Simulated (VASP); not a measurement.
Wanted: the native input for a VASP 6.6.1 run.

```yaml
Task: single point
Functional: PBE
Potentials_or_basis: VASP PAW PBE potentials, release 64 (W_sv, Au)
Cutoff: 500 eV
k_mesh: 7 × 7 × 7
Occupations: fermi-dirac, width 0.05 eV
Spin: no spin polarisation
Dipole_correction: no
Further_INCAR_settings: ALGO = Normal; EDIFF = 1e-06; NBANDS = 20
```

The structure of WAu lies in POSCAR:

```
WAu
1.0
    0.0000000000      2.8801179000      2.9092100000
    2.8801179000      0.0000000000      2.9092100000
    2.8801179000      2.8801179000      0.0000000000
W Au
1 1
Direct
    0.0000000000      0.0000000000      0.0000000000
    0.7500000000      0.7500000000      0.7500000000
```

The input as run:

INCAR

```
SYSTEM = WAu
ALGO = Normal ; EDIFF = 1E-6
ENCUT = 500 ; GGA = PE
GGA_COMPAT = .False. ; ISIF = 2
ISMEAR = -1 ; LASPH = .True.
LCHARG = .False. ; LREAL = .False.
LWAVE = .False. ; NBANDS = 20
NELM = 120 ; PREC = Accurate
SIGMA = 0.05
```

KPOINTS

```
k-points
0
Gamma
  7 7 7
  0 0 0
```

Potentials or basis: VASP PAW PBE potentials, release 64 (W_sv, Au).

Launch:

```bash
$ cat potpaw_PBE.64/W_sv/POTCAR potpaw_PBE.64/Au/POTCAR > POTCAR
$ mpirun -np 1 vasp_std > vasp.out
```

Results of the run:

- Pressure: 2.8 GPa
- Band gap on the k mesh: zero (an odd number of electrons rules out a gap without spin polarisation)

Caveat: spin-orbit coupling is left out, which moves the levels of the heavy elements.

Run time: 29 s on 1 thread of Intel Xeon 8481C (shared host), peak memory 0.19 GiB.
